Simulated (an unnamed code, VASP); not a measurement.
# AlGaN2: VASP beside the unnamed code

```
Al Ga N
1.0
     3.11521    0.00000    0.00000
     0.00000    3.11521    0.00000
     0.00000    0.00000    4.38394
Al Ga N
1 1 2
Direct
  0.50000 0.50000 0.50000
  0.00000 0.00000 0.00000
  0.50000 0.00000 0.74007
  0.00000 0.50000 0.25993
```

Alike in both runs: task single point; functional LDA; k mesh 8 × 8 × 6; occupations gaussian, width 0.05 eV; no spin polarisation.

```csv
,VASP,unnamed code
version,VASP 6.6.1,unnamed code
potentials or method,"VASP PAW LDA potentials, release 64 (Al, Ga_d, N), cutoff 520 eV","scalar-relativistic, plane waves, PAW"
valence electrons in the cell,26,26
```

The unnamed code gave:

| Quantity | Value |
| --- | --- |
| gap on the k mesh at the Fermi level (eV) | 3.06 |
| least direct gap on the mesh (eV) | 3.06 |
| pressure (GPa) | 0.0 |
| rms of the force components (eV/Å) | 0.000 |

Problem. What did VASP give for the same quantities?

Solution. gap on the k mesh at the Fermi level (eV): 3.07; least direct gap on the mesh (eV): 3.07; pressure (GPa): 0.9; rms of the force components (eV/Å): 0.014.

LDA's correlation is that of Perdew and Zunger in VASP and of Perdew and Wang (1992) in the unnamed code. Atom by atom the forces differ by 0.013 eV/Å (rms over components).

Cost of the runs:

|  | VASP | unnamed code |
| --- | --- | --- |
| wall time | not given | 4.7 s |
| run on | 1 core | 1 thread |
| processor | Intel Xeon 6975P-C | AMD EPYC 7R43 (Zen 3) |
| launch command | `mpirun -np 1 vasp_std > vasp.out` | `dft run input.yaml --threads 1 --pin off --max-ram 2048MiB --backend cpu --events-out ev --progress --plain --runs-dir out` |

Each time is that of a single run on a host shared with other jobs, which can slow it. A time includes anything else that the run computed. The unnamed code was a development build.
